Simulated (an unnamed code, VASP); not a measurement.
LiTaO2: VASP beside the unnamed code

The input INCAR:

```
ALGO = Normal
EDIFF = 1E-6
ENCUT = 750
GGA = PE
GGA_COMPAT = F
ISIF = 2
ISMEAR = 0
ISPIN = 2
LASPH = T
LCHARG = F
LMAXMIX = 4
LORBIT = 11
LREAL = F
LWAVE = F
MAGMOM = 0 0 1 1 0 0 0 0
NBANDS = 40
NELM = 200
PREC = Accurate
SIGMA = 0.1
```

Contents of KPOINTS:

```
k-points
0
Gamma
  6 6 2
```

File POSCAR:

```
LiTaO2
1.0
    3.1465189900      0.0000000000      0.0000000000
    0.0000000000      3.1465189900      0.0000000000
    0.0000000000      0.0000000000      8.4896697400
Li Ta O
2 2 4
Direct
    0.5000000000      0.5000000000      0.5000000000
    0.0000000000      0.0000000000      0.5000000000
    0.5000000000      0.0000000000      0.8159209500
    0.0000000000      0.5000000000      0.1840790500
    0.5000000000      0.0000000000      0.5953276800
    0.0000000000      0.5000000000      0.4046723200
    0.0000000000      0.5000000000      0.8249592800
    0.5000000000      0.0000000000      0.1750407200
```

Input for the unnamed code:

```yaml
crystal:
  lattice:
    - [3.14651899, 0.0, 0.0]
    - [0.0, 3.14651899, 0.0]
    - [0.0, 0.0, 8.48966974]
  atoms:
    - { symbol: Li, position: [0.5, 0.5, 0.5] }
    - { symbol: Li, position: [0.0, 0.0, 0.5] }
    - { symbol: Ta, position: [0.5, 0.0, 0.81592095], spin: 1.0 }
    - { symbol: Ta, position: [0.0, 0.5, 0.18407905], spin: 1.0 }
    - { symbol: O, position: [0.5, 0.0, 0.59532768] }
    - { symbol: O, position: [0.0, 0.5, 0.40467232] }
    - { symbol: O, position: [0.0, 0.5, 0.82495928] }
    - { symbol: O, position: [0.5, 0.0, 0.17504072] }
basis:
  ecutwfc: 420
kpoints:
  mp_grid: { grid: [6, 6, 2] }
hamiltonian:
  xc: pbe
scf:
  occupations: { method: gaussian, width: 0.1 }
  lower_state_search: "off"
output:
  forces: true
  stress: true
  eigenvalues: true
  populations: true
magnetization:
  spin_polarized: true
```

Change from the starting cell: species swapped into the LiBiO2 type (P4/nmm, No. 129).

Alike in both runs: task single point; functional PBE; k mesh 6 × 6 × 2; occupations gaussian, width 0.1 eV; collinear spin.

```csv
,VASP,unnamed code
version,VASP 6.6.1,unnamed code
potentials or method,"VASP PAW PBE potentials, release 64 (Li_sv, Ta_pv, O), cutoff 750 eV","scalar-relativistic, plane waves, PAW"
valence electrons in the cell,52,56
```

|  | VASP | unnamed code | unnamed code less VASP |
| --- | --- | --- | --- |
| gap on the k mesh at the Fermi level (eV) | none | none | - |
| pressure (GPa) | 4.1 | 3.5 | -0.61 |
| traceless stress, the component that is largest in VASP (GPa) | 5.81 | 5.46 | -0.349 |
| rms of the force components (eV/Å) | 1.121 | 1.096 | -0.0255 |
| net moment per atom (μB) | 0.03 | 0.03 | -0.006 |
| size of the moment on the site where the two differ most (μB) | 0.07 | 0.02 | -0.044 |

Site moments also hang on the region over which each program counts them. Atom by atom the forces differ by 0.044 eV/Å (rms over components). A gap of «none» marks a metal or a gap that the smearing closes. VASP's potentials hold 52 valence electrons a cell and the unnamed code's 56, so a difference there can come from the potentials and not from the codes.

The k mesh is coarse, so the values compare programs but aren't converged. Spin-orbit coupling is off throughout.

How long it took:

|  | VASP | unnamed code |
| --- | --- | --- |
| wall time | not given | 22 s |
| run on | 1 core | 1 thread |
| processor | virtual AMD Turin | Intel Xeon Platinum 8259CL (Skylake/Cascade Lake) |
| launch command | `mpirun -np 1 vasp_std > vasp.out` | `dft run input.yaml --threads 1 --pin off --max-ram 2560MiB --backend cpu --events-out ev --progress --plain --runs-dir out` |

Each run was timed once on a host shared with other jobs, which can slow it. A run may also have computed things that aren't shown. The unnamed code was a development build. These times show the scale of the cost.
